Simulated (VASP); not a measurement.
# ZrB2 (P6/mmm) in VASP: further runs

The runs below take ZrB2 through single point, with PBEsol, RPBE.

Everything below comes from runs of VASP 6.6.1. Logs are shortened: lines on timing, memory, paths and dates and some standing lists are left out, and cuts for length are marked.

## (1) The cell of the first run

It takes space group P6/mmm (No. 191, hexagonal). Conventional cell: a = 3.170 Å, b = 3.170 Å, c = 3.533 Å, α = 90.00°, β = 90.00°, γ = 120.00°. Zr (site symmetry 6/mmm) has 12 B at 2.54 Å and 8 Zr at 3.17 to 3.53 Å within 3.6 Å. Within 2.4 Å of B (site symmetry -6m2) lie 3 B at 1.83 Å.

## (2) Single point, PBEsol

INCAR

```
SYSTEM = ZrB2
PREC = Accurate
ENCUT = 500
EDIFF = 1E-6
ISMEAR = 1
SIGMA = 0.05
LREAL = .FALSE.
LASPH = .TRUE.
NELM = 120
ALGO = Normal
ISIF = 2
LWAVE = .FALSE.
LCHARG = .FALSE.
GGA = PS
NBANDS = 16
GGA_COMPAT = .FALSE.
```

KPOINTS

```
Automatic mesh
0
G
  12 12 9
  0 0 0
```

POSCAR

```
ZrB2
1.0
    3.1700000000      0.0000000000      0.0000000000
   -1.5850000000      2.7453005300      0.0000000000
    0.0000000000      0.0000000000      3.5330000000
Zr B
1 2
Direct
    0.0000000000      0.0000000000      0.0000000000
    0.3333333300      0.6666666700      0.5000000000
    0.6666666700      0.3333333300      0.5000000000
```

Potentials or basis: VASP PAW PBE potentials, release 64 (Zr_sv, B).

Run with:

```sh
$ cat potpaw_PBE.64/Zr_sv/POTCAR potpaw_PBE.64/B/POTCAR > POTCAR
$ mpirun -np 1 vasp_std > vasp.out
```

OUTCAR:

```text
SYSTEM = ZrB2
   PREC = Accurate
   ENCUT = 500
   EDIFF = 1E-6
   ISMEAR = 1
   LREAL = .FALSE.
   LASPH = .TRUE.
   NELM = 120
   ISIF = 2
   GGA = PS

 ion  position               nearest neighbor table
   1  0.000  0.000  0.000-   2 2.54   3 2.54   2 2.54   3 2.54   3 2.54   3 2.54   2 2.54   2 2.54
                             3 2.54   3 2.54   2 2.54   2 2.54
   2  0.333  0.667  0.500-   3 1.83   3 1.83   3 1.83   1 2.54   1 2.54   1 2.54   1 2.54   1 2.54
                             1 2.54
   3  0.667  0.333  0.500-   2 1.83   2 1.83   2 1.83   1 2.54   1 2.54   1 2.54   1 2.54   1 2.54
                             1 2.54

  LATTYP: Found a hexagonal cell.
 ALAT       =     3.1700000000
 C/A-ratio  =     1.1145110410

  Lattice vectors:

 A1 = (   3.1700000000,   0.0000000000,   0.0000000000)
 A2 = (  -1.5850000000,   2.7453005300,   0.0000000000)
 A3 = (   0.0000000000,   0.0000000000,   3.5330000000)

Analysis of symmetry for initial positions (statically):
=====================================================================
 Subroutine PRICEL returns:
 Original cell was already a primitive cell.

 Routine SETGRP: Setting up the symmetry group for a
 hexagonal supercell.

 Subroutine GETGRP returns: Found 24 space group operations
 (whereof 24 operations were pure point group operations)
 out of a pool of 24 trial point group operations.

The static configuration has the point symmetry D_6h.

Analysis of symmetry for dynamics (positions and initial velocities):
=====================================================================
 Subroutine PRICEL returns:
 Original cell was already a primitive cell.

 Routine SETGRP: Setting up the symmetry group for a
 hexagonal supercell.

 Subroutine GETGRP returns: Found 24 space group operations
 (whereof 24 operations were pure point group operations)
 out of a pool of 24 trial point group operations.

The dynamic configuration has the point symmetry D_6h.

 Subroutine INISYM returns: Found 24 space group operations
 (whereof 24 operations are pure point group operations),
 and found     1 'primitive' translations

----------------------------------------------------------------------------------------

                                     Primitive cell

  volume of cell :      30.7463

  direct lattice vectors                    reciprocal lattice vectors
     3.170000000  0.000000000  0.000000000     0.315457413  0.182129422  0.000000000
    -1.585000000  2.745300530  0.000000000     0.000000000  0.364258845  0.000000000
     0.000000000  0.000000000  3.533000000     0.000000000  0.000000000  0.283045570

  length of vectors
     3.170000000  3.170000000  3.533000000     0.364258845  0.364258845  0.283045570

  position of ions in fractional coordinates (direct lattice)
     0.000000000  0.000000000  0.000000000
     0.333333330  0.666666670  0.500000000
     0.666666670  0.333333330  0.500000000

  ion indices of the primitive-cell ions
   primitive index   ion index
                 1           1
                 2           2
                 3           3

----------------------------------------------------------------------------------------

 KPOINTS: Automatic mesh

Automatic generation of k-mesh.
 Grid dimensions read from file:
 generate k-points for:   12   12    9

 Generating k-lattice:

  Cartesian coordinates                     Fractional coordinates (reciprocal lattice)
     0.026288118  0.015177452  0.000000000     0.083333333  0.000000000  0.000000000
     0.000000000  0.030354904  0.000000000     0.000000000  0.083333333  0.000000000
     0.000000000  0.000000000  0.031449508     0.000000000  0.000000000  0.111111111

  Length of vectors
     0.030354904  0.030354904  0.031449508

  Shift w.r.t. Gamma in fractional coordinates (k-lattice)
     0.000000000  0.000000000  0.000000000

 Subroutine IBZKPT returns following result:
 ===========================================

 Found     95 irreducible k-points:

 Following reciprocal coordinates:
            Coordinates               Weight
  0.000000  0.000000  0.000000      1.000000
  0.083333  0.000000  0.000000      6.000000
  0.166667  0.000000  0.000000      6.000000
  0.250000 -0.000000  0.000000      6.000000
  0.333333 -0.000000  0.000000      6.000000
  0.416667  0.000000  0.000000      6.000000
[... 16 lines left out ...]
  0.250000 -0.000000  0.111111     12.000000
  0.333333 -0.000000  0.111111     12.000000
 [... further k-points ...]
   k-points           NKPTS =     95   k-points in BZ     NKDIM =     95   number of bands    NBANDS=     16
   number of dos      NEDOS =    301   number of ions     NIONS =      3
   total plane-waves  NPLWV =  16128
   dimension x,y,z NGX =    24 NGY =   24 NGZ =   28
   dimension x,y,z NGXF=    48 NGYF=   48 NGZF=   56
   ions per type =               1   2
   NGX,Y,Z   is equivalent  to a cutoff of  12.59, 12.59, 13.18 a.u.
   NGXF,Y,Z  is equivalent  to a cutoff of  25.17, 25.17, 26.35 a.u.
 SYSTEM =  ZrB2
   PREC   = accura    normal or accurate (medium, high low for compatibility)
   ISTART =      0    job   : 0-new  1-cont  2-samecut
   ICHARG =      2    charge: 1-file 2-atom 10-const
   ISPIN  =      1    spin polarized calculation?
   LNONCOLLINEAR =      F non collinear calculations
   LSORBIT =      F    spin-orbit coupling
   LASPH  =      T    aspherical Exc in radial PAW
   ENCUT  =  500.0 eV  36.75 Ry    6.06 a.u.   5.78  5.78  6.44*2*pi/ulx,y,z
   NELM   =    120;   NELMIN=  2; NELMDL= -5     # of ELM steps
   EDIFF  = 0.1E-05   stopping-criterion for ELM
   LREAL  =      F    real-space projection
   EDIFFG = 0.1E-04   stopping-criterion for IOM
   NSW    =      0    number of steps for IOM
   IBRION =     -1    ionic relax: 0-MD 1-quasi-New 2-CG
   NFREE  =      0    steps in history (QN), initial steepest desc. (CG)
   ISIF   =      2    stress and relaxation
   ISYM   =      2    0-nonsym 1-usesym 2-fastsym
   POTIM  = 0.5000    time-step for ionic-motion
   TEBEG  =    0.0;   TEEND  =   0.0 temperature during run
   PSTRESS=    0.0 pullay stress
   NELECT =      18.0000    total number of electrons
   NUPDOWN=      -1.0000    fix difference up-down
   EMIN   =  10.00;   EMAX   =-10.00  energy-range for DOS
   EFERMI =   0.00;   METHOD = LEGACY
   ISMEAR =     1;   SIGMA  =   0.05  broadening in eV -4-tet -1-fermi 0-gaus
   EFERMI_NEDOS =   21; number of points for ismear=-14 and -15
   IALGO  =     38    algorithm
   IMIX   =      4    mixing-type and parameters
     AMIX     =   0.40;   BMIX     =  1.00
     AMIX_MAG =   1.60;   BMIX_MAG =  1.00
  volume/ion in A,a.u.               =      10.25        69.16
  Fermi-wavevector in a.u.,A,eV,Ry     =   1.369519  2.588016 25.518847  1.875582
  Thomas-Fermi vector in A             =   2.495387
   LORBIT       =      0    0 simple, 1 ext, 2 COOP (PROOUT), +10 PAW based schemes
   GGA     = PS    functional components
   LHFCALC =     F    Hartree Fock is set to
   AEXX    =    0.0000 exact exchange contribution
   IVDW    =     0    specifies the selected vdW correction
   LEPSILON=     F    determine dielectric tensor
   LRPA    =     F    only Hartree local field effects (RPA)
 non-spin polarized calculation
 Methfessel and Paxton  Order N= 1 SIGMA  =   0.05
  energy-cutoff  :      500.00
  volume of cell :       30.75
 maximum number of plane-waves:       792
 NGX is ok and might be reduce to    24

 number of electron      18.0000000 magnetization

 Free energy of the ion-electron system (eV)
  ---------------------------------------------------
  ext. energy  EPLUGINS =         0.00000000
  ---------------------------------------------------
  free energy    TOTEN  =       -26.39904227 eV

  energy without entropy =      -26.39903174  energy(sigma->0) =      -26.39903876

 E-fermi :  10.5216     XC(G=0): -12.5379

 val. band max:       10.4985513919   @ k =   0.1667   0.1667   0.1111
 cond. band min:      10.5651032867   @ k =   0.1667   0.1667   0.2222
 fundamental gap:      0.0665518948
 Fermi energy:        10.5216108387

 k-point     1 :       0.0000    0.0000    0.0000
  band No.  band energies     occupation
      1     -38.0803      2.00000
      2     -16.3076      2.00000
      3     -15.7409      2.00000
      4     -15.7409      2.00000
      5      -2.2696      2.00000
      6       7.8049      2.00000
[... 8 lines left out ...]
     15      15.5689      0.00000
     16      15.5690      0.00000

 k-point     2 :       0.0833    0.0000    0.0000
  band No.  band energies     occupation
      1     -38.0725      2.00000
      2     -16.2960      2.00000
      3     -15.8094      2.00000
      4     -15.7557      2.00000
      5      -2.1301      2.00000
      6       7.4013      2.00000
[... 8 lines left out ...]
     15      16.1221      0.00000
     16      16.4843      0.00000

 k-point     3 :       0.1667    0.0000    0.0000
  band No.  band energies     occupation
      1     -38.0511      2.00000
      2     -16.2640      2.00000
      3     -15.9927      2.00000
      4     -15.7960      2.00000
      5      -1.7278      2.00000
      6       6.4417      2.00000
[... 8 lines left out ...]
     15      17.2313      0.00000
     16      17.3703      0.00000

 k-point     4 :       0.2500   -0.0000    0.0000
  band No.  band energies     occupation
      1     -38.0217      2.00000
      2     -16.2342      2.00000
      3     -16.2200      2.00000
      4     -15.8505      2.00000
      5      -1.1023      2.00000
      6       5.2771      2.00000
[... 8 lines left out ...]
     15      17.5892      0.00000
     16      19.2266      0.00000
[... 324 lines left out ...]
 k-point    22 :       0.1667    0.0000    0.1111
  band No.  band energies     occupation
      1     -38.0488      2.00000
      2     -16.3072      2.00000
      3     -15.9879      2.00000
      4     -15.7926      2.00000
      5      -1.5689      2.00000
      6       6.4177      2.00000
[... 8 lines left out ...]
     15      17.2663      0.00000
     16      17.9783      0.00000

 k-point    23 :       0.2500   -0.0000    0.1111
  band No.  band energies     occupation
      1     -38.0195      2.00000
      2     -16.2643      2.00000
      3     -16.2249      2.00000
      4     -15.8467      2.00000
      5      -0.9736      2.00000
      6       5.2173      2.00000
[... 8 lines left out ...]
     15      17.7533      0.00000
     16      19.3453      0.00000

 k-point    24 :       0.3333   -0.0000    0.1111
  band No.  band energies     occupation
      1     -37.9899      2.00000
      2     -16.4603      2.00000
      3     -16.2135      2.00000
      4     -15.9001      2.00000
      5      -0.2094      2.00000
      6       3.9880      2.00000
[... 8 lines left out ...]
     15      18.1221      0.00000
     16      21.0222      0.00000

 [... further k-points ...]

------------------------ aborting loop because EDIFF is reached ----------------------------------------

  FORCE on cell =-STRESS in cart. coord.  units (eV):
  Direction    XX          YY          ZZ          XY          YZ          ZX
  --------------------------------------------------------------------------------------
  -------------------------------------------------------------------------------------
  Total       -0.6999111     -0.6999111     -0.7738292      0.0000000     -0.0000000      0.0000000
  in kB      -36.4720906    -36.4720906    -40.3239340      0.0000000     -0.0000000      0.0000000
  external PRESSURE =     -37.7560384 kB  Pullay stress =       0.0000000 kB

 VOLUME and BASIS-vectors are now :
 -----------------------------------------------------------------------------
  energy-cutoff  :      500.00
  volume of cell :       30.75
      direct lattice vectors                 reciprocal lattice vectors
     3.170000000  0.000000000  0.000000000     0.315457413  0.182129422  0.000000000
    -1.585000000  2.745300530  0.000000000     0.000000000  0.364258845  0.000000000
     0.000000000  0.000000000  3.533000000     0.000000000  0.000000000  0.283045570

 POSITION                                       TOTAL-FORCE (eV/Angst)
 -----------------------------------------------------------------------------------
      0.00000      0.00000      0.00000         0.000000      0.000000      0.000000
     -0.00000      1.83020      1.76650         0.000000      0.000000      0.000000
      1.58500      0.91510      1.76650        -0.000000     -0.000000     -0.000000
 -----------------------------------------------------------------------------------
    total drift:                                0.000000     -0.000000     -0.000000

  FREE ENERGIE OF THE ION-ELECTRON SYSTEM (eV)
  ---------------------------------------------------
  free  energy   TOTEN  =       -26.3990422672 eV

  energy  without entropy=      -26.3990317376  energy(sigma->0) =      -26.39903876
```

It took 40 s on 1 thread of Intel Xeon 8481C, shared host; peak memory 0.17 GiB.

Results:

```
Free energy            : -26.3990 eV
Pressure               : -3.8 GPa
Band gap on the k mesh : zero (bands 9 and 10 overlap by 1.29 eV)
```

Levels at points of the mesh, in eV from the Fermi level:
```csv
k point,band 7,band 8,band 9,band 10,band 11,band 12
"(0.00, 0.00, 0.00)",-2.72,-2.72,-2.41,3.30,3.30,4.10
"(0.50, 0.00, 0.00)",-3.99,-3.13,-2.81,2.16,2.20,4.85
```

Caveat: the cell stands under tension; the PAW data sets were made with another functional, which shifts forces and pressure a little.

## (3) Single point, RPBE

INCAR

```
PREC = Accurate
ENCUT = 500
EDIFF = 1E-6
ISMEAR = 1
SIGMA = 0.05
LREAL = F
LASPH = T
NELM = 120
ALGO = Normal
ISIF = 2
LWAVE = F
LCHARG = F
GGA = RP
NBANDS = 16
GGA_COMPAT = F
```

KPOINTS

```
regular mesh
0
Gamma
  12 12 9
```

POSCAR is that of step 2.

Potentials or basis: VASP PAW PBE potentials, release 64 (Zr_sv, B).

Run with:

```sh
$ cat potpaw_PBE.64/Zr_sv/POTCAR potpaw_PBE.64/B/POTCAR > POTCAR
$ mpirun -np 1 vasp_std > vasp.out
```

OUTCAR:

```text
PREC = Accurate
   ENCUT = 500
   EDIFF = 1E-6
   ISMEAR = 1
   LREAL = F
   LASPH = T
   NELM = 120
   ISIF = 2
   GGA = RP

 ion  position               nearest neighbor table
   1  0.000  0.000  0.000-   2 2.54   3 2.54   2 2.54   3 2.54   3 2.54   3 2.54   2 2.54   2 2.54
                             3 2.54   3 2.54   2 2.54   2 2.54
   2  0.333  0.667  0.500-   3 1.83   3 1.83   3 1.83   1 2.54   1 2.54   1 2.54   1 2.54   1 2.54
                             1 2.54
   3  0.667  0.333  0.500-   2 1.83   2 1.83   2 1.83   1 2.54   1 2.54   1 2.54   1 2.54   1 2.54
                             1 2.54

  LATTYP: Found a hexagonal cell.
 ALAT       =     3.1700000000
 C/A-ratio  =     1.1145110410

  Lattice vectors:

 A1 = (   3.1700000000,   0.0000000000,   0.0000000000)
 A2 = (  -1.5850000000,   2.7453005300,   0.0000000000)
 A3 = (   0.0000000000,   0.0000000000,   3.5330000000)

Analysis of symmetry for initial positions (statically):
=====================================================================
 Subroutine PRICEL returns:
 Original cell was already a primitive cell.

 Routine SETGRP: Setting up the symmetry group for a
[... 172 lines left out ...]

 val. band max:       10.6976942488   @ k =   0.1667   0.1667   0.1111
 cond. band min:      10.7753288401   @ k =   0.1667   0.1667   0.2222
 fundamental gap:      0.0776345913
 Fermi energy:        10.7224607544

 k-point     1 :       0.0000    0.0000    0.0000
  band No.  band energies     occupation
      1     -38.0417      2.00000
      2     -16.2260      2.00000
      3     -15.6736      2.00000
      4     -15.6736      2.00000
      5      -2.1649      2.00000
      6       7.9929      2.00000
[... 433 lines left out ...]
      3     -16.1334      2.00000
      4     -15.8298      2.00000
      5      -0.1048      2.00000
      6       4.1253      2.00000
[... 8 lines left out ...]
     15      18.2968      0.00000
     16      21.1947      0.00000

 [... further k-points ...]

------------------------ aborting loop because EDIFF is reached ----------------------------------------

  FORCE on cell =-STRESS in cart. coord.  units (eV):
  Direction    XX          YY          ZZ          XY          YZ          ZX
  --------------------------------------------------------------------------------------
  -------------------------------------------------------------------------------------
  Total        0.8077161      0.8077161      0.9258883      0.0000000      0.0000000      0.0000000
  in kB       42.0897682     42.0897682     48.2476749      0.0000000      0.0000000      0.0000000
  external PRESSURE =      44.1424038 kB  Pullay stress =       0.0000000 kB

 VOLUME and BASIS-vectors are now :
 -----------------------------------------------------------------------------
  energy-cutoff  :      500.00
  volume of cell :       30.75
      direct lattice vectors                 reciprocal lattice vectors
     3.170000000  0.000000000  0.000000000     0.315457413  0.182129422  0.000000000
    -1.585000000  2.745300530  0.000000000     0.000000000  0.364258845  0.000000000
     0.000000000  0.000000000  3.533000000     0.000000000  0.000000000  0.283045570

 POSITION                                       TOTAL-FORCE (eV/Angst)
 -----------------------------------------------------------------------------------
      0.00000      0.00000      0.00000        -0.000000      0.000000      0.000000
     -0.00000      1.83020      1.76650        -0.000000      0.000000      0.000000
      1.58500      0.91510      1.76650         0.000000      0.000000     -0.000000
 -----------------------------------------------------------------------------------
    total drift:                                0.000000     -0.000000     -0.000000

  FREE ENERGIE OF THE ION-ELECTRON SYSTEM (eV)
  ---------------------------------------------------
  free  energy   TOTEN  =       -23.8719184534 eV

  energy  without entropy=      -23.8719285570  energy(sigma->0) =      -23.87192182
```

OSZICAR:

```text
N       E                     dE             d eps       ncg     rms          rms(c)
DAV:   1     0.982081472501E+02    0.98208E+02   -0.95052E+03  3048   0.109E+03
DAV:   2    -0.224371296396E+02   -0.12065E+03   -0.11595E+03  4040   0.283E+02
DAV:   3    -0.264004810819E+02   -0.39634E+01   -0.39491E+01  4592   0.435E+01
DAV:   4    -0.264532803590E+02   -0.52799E-01   -0.52791E-01  3784   0.475E+00
DAV:   5    -0.264545659550E+02   -0.12856E-02   -0.12856E-02  4456   0.478E-01    0.213E+01
DAV:   6    -0.239171046908E+02    0.25375E+01   -0.55749E+00  3968   0.159E+01    0.850E+00
DAV:   7    -0.238716425821E+02    0.45462E-01   -0.61715E-01  4168   0.497E+00    0.298E+00
DAV:   8    -0.238763793852E+02   -0.47368E-02   -0.96328E-02  3712   0.251E+00    0.427E-01
DAV:   9    -0.238722047327E+02    0.41747E-02   -0.20743E-02  3816   0.107E+00    0.224E-01
DAV:  10    -0.238719109205E+02    0.29381E-03   -0.17968E-03  3600   0.385E-01    0.334E-02
DAV:  11    -0.238719206745E+02   -0.97540E-05   -0.62058E-05  3944   0.757E-02    0.101E-02
DAV:  12    -0.238719182707E+02    0.24038E-05   -0.31288E-06  3688   0.151E-02    0.598E-03
DAV:  13    -0.238719184534E+02   -0.18267E-06   -0.29605E-07  1880   0.572E-03
   1 F= -.23871918E+02 E0= -.23871922E+02  d E =0.101036E-04
```

stdout:

```text
POSCAR found type information on POSCAR ZrB
 POSCAR found :  2 types and       3 ions
 scaLAPACK will be used
 -----------------------------------------------------------------------------
|                                                                             |
|                                                                             |
|     You enforced a specific xc type in the INCAR file but a different       |
|     I HOPE YOU KNOW WHAT YOU ARE DOING!                                     |
|                                                                             |
 -----------------------------------------------------------------------------

 LDA part: xc-table for (Slater+PW92), standard interpolation
 POSCAR, INCAR and KPOINTS ok, starting setup
 FFT: planning ... GRIDC
 FFT: planning ... GRID_SOFT
 FFT: planning ... GRID
 WAVECAR not read
 entering main loop
```

It took 34 s on 1 thread of Intel Xeon 8481C, shared host; peak memory 0.17 GiB.

What came out:

```
Free energy            : -23.8719 eV
Pressure               : 4.4 GPa
Band gap on the k mesh : zero (bands 9 and 10 overlap by 1.30 eV)
```

Stress tensor (GPa, compression positive):
```
4.21 0.00 0.00
0.00 4.21 0.00
0.00 0.00 4.82
```

Caveat: the cell stands under pressure; the PAW data sets were made with another functional, which shifts forces and pressure a little.

The gap in the log of VASP goes by the Fermi energy; the results here count the filled bands.